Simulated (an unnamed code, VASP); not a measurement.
## Two plane-wave programs on C

POSCAR

```
C
1.0
    2.5200000000      0.0000000000      0.0000000000
   -1.2600000000      2.1823840175      0.0000000000
    0.0000000000      0.0000000000      4.1800000000
C
4
Direct
    0.3333333333      0.6666666667      0.0000000000
    0.6666666667      0.3333333333      0.5000000000
    0.3333333333      0.6666666667      0.3740000000
    0.6666666667      0.3333333333      0.8740000000
```

File INCAR.step1:

```
SYSTEM = C
PREC     = Accurate       ! precision mode
ENCUT    = 1430           ! plane-wave cutoff, eV
ISMEAR   = 0              ! smearing method
SIGMA    = 0.1            ! smearing width, eV
LREAL    = .FALSE.        ! projectors in reciprocal space
LASPH    = .TRUE.         ! aspherical terms in the spheres
NELM     = 120            ! most SCF steps
NBANDS   = 16             ! bands
GGA      = PE             ! functional
ALGO     = Normal         ! electronic algorithm
EDIFF    = 1E-5           ! SCF threshold, eV
LWAVE    = .TRUE.         ! write WAVECAR
LCHARG   = .FALSE.        ! write CHGCAR
GGA_COMPAT= .FALSE.
```

Contents of INCAR.step2:

```
SYSTEM = C
PREC     = Accurate       ! precision mode
ENCUT    = 1430           ! plane-wave cutoff, eV
EDIFF    = 1E-6           ! SCF threshold, eV
ISMEAR   = 0              ! smearing method
SIGMA    = 0.1            ! smearing width, eV
LREAL    = .FALSE.        ! projectors in reciprocal space
LASPH    = .TRUE.         ! aspherical terms in the spheres
NELM     = 120            ! most SCF steps
ALGO     = Normal         ! electronic algorithm
ISIF     = 2              ! what is computed and relaxed
LWAVE    = .FALSE.        ! write WAVECAR
LCHARG   = .FALSE.        ! write CHGCAR
METAGGA  = R2SCAN         ! meta-GGA
LMIXTAU  = .TRUE.       
NBANDS   = 16             ! bands
ISTART   = 1            
GGA_COMPAT= .FALSE.
```

KPOINTS

```
Automatic mesh
0
G
  9 9 4
  0 0 0
```

Input for the unnamed code:

```yaml
crystal:
  lattice:
    - [2.52, 0.0, 0.0]
    - [-1.26, 2.1823840175, 0.0]
    - [0.0, 0.0, 4.18]
  atoms:
    - { symbol: C, position: [0.3333333333, 0.6666666667, 0.0] }
    - { symbol: C, position: [0.6666666667, 0.3333333333, 0.5] }
    - { symbol: C, position: [0.3333333333, 0.6666666667, 0.374] }
    - { symbol: C, position: [0.6666666667, 0.3333333333, 0.874] }
basis:
  ecutwfc: 500
kpoints:
  mp_grid: { grid: [9, 9, 4] }
hamiltonian:
  xc: r2scan
  pseudopotentials: { kind: paw, paw: { folder: soft_1 } }
scf:
  occupations: { method: gaussian, width: 0.1 }
output:
  forces: true
  stress: true
  eigenvalues: true
```

Alike in both runs: task single point; functional r2SCAN; k mesh 9 × 9 × 4; occupations gaussian, width 0.1 eV; no spin polarisation.

|  | VASP | unnamed code |
| --- | --- | --- |
| version | VASP 6.6.1 | unnamed code |
| potentials or method | VASP PAW PBE potentials, release 64 (C_h) | scalar-relativistic, plane waves, PAW |
| plane-wave cutoff (eV) | 1430 | 500 |
| valence electrons in the cell | 16 | 16 |

VASP gave:

| Property | Result |
| --- | --- |
| gap on the k mesh at the Fermi level (eV) | 3.59 |
| least direct gap on the mesh (eV) | 5.12 |
| pressure (GPa) | -7.6 |
| traceless stress, the component that is largest in VASP (GPa) | 3.35 |
| rms of the force components (eV/Å) | 0.057 |

Q: Estimate the unnamed code's values.

A: gap on the k mesh at the Fermi level (eV): 3.60; least direct gap on the mesh (eV): 5.12; pressure (GPa): -7.0; traceless stress, the component that is largest in VASP (GPa): 3.33; rms of the force components (eV/Å): 0.056.

VASP's potentials were made for PBE, not for r2SCAN. Atom by atom the forces differ by 0.001 eV/Å (rms over components).

Run times:

|  | unnamed code | VASP |
| --- | --- | --- |
| wall time | 0.45 s | not given |
| run on | 4 threads | 1 core |
| processor | Intel Xeon 6975P-C (Granite Rapids) | Intel Xeon Platinum 8488C (Sapphire Rapids) |
| launch command | `dft run input.yaml --threads 4 --pin off --max-ram 10240MiB --backend cpu --events-out ev --progress --plain --runs-dir out` | `mpirun -np 1 vasp_std > vasp.out` |

Each run was timed once on a shared host, so it is rough. A run may also have computed things that aren't shown. The unnamed code was a development build.
